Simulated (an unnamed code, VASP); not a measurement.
Two plane-wave programs on ZrSe2

```
Se Zr
1.0
     3.64845    0.00000    0.00000
    -1.82422    3.15965    0.00000
     0.00000    0.00000   24.26000
Se Zr
2 1
Direct
  0.00000 0.00000 0.55557
  0.33333 0.66667 0.69086
  0.66667 0.33333 0.62304
```

Alike in both runs: task single point; functional PBE; dispersion D3(BJ); k mesh 12 × 12 × 1; occupations gaussian, width 0.04 eV; no spin polarisation.

|  | VASP | unnamed code |
| --- | --- | --- |
| version | VASP 6.6.1 | unnamed code |
| potentials or method | VASP PAW PBE potentials, release 64 (Se, Zr_sv) | scalar-relativistic, plane waves, PAW |
| plane-wave cutoff (eV) | 400 | 420 |
| valence electrons in the cell | 24 | 44 |

The unnamed code gave:

| Item | Value |
| --- | --- |
| gap on the k mesh at the Fermi level (eV) | none |
| rms of the force components (eV/Å) | 0.027 |

Problem. What did VASP give for the same quantities?

Solution. gap on the k mesh at the Fermi level (eV): none; rms of the force components (eV/Å): 0.032.

A gap of «none» marks a metal or a gap that the smearing closes. VASP's potentials hold 24 valence electrons a cell and the unnamed code's 44, so a difference there can come from the potentials and not from the codes. The unnamed code's warnings: xc potential rough in thin density.

Run times:

- unnamed code: 5.5 s of wall time on 2 threads of an Intel Xeon 6975P-C (Granite Rapids), started by `dft run input.yaml --threads 2 --pin off --max-ram 5120MiB --backend cpu --events-out ev --progress --plain --runs-dir out`.

Each time is that of a single run on a host shared with other jobs, which can slow it. A run may also have computed things that aren't shown. The unnamed code was a development build.
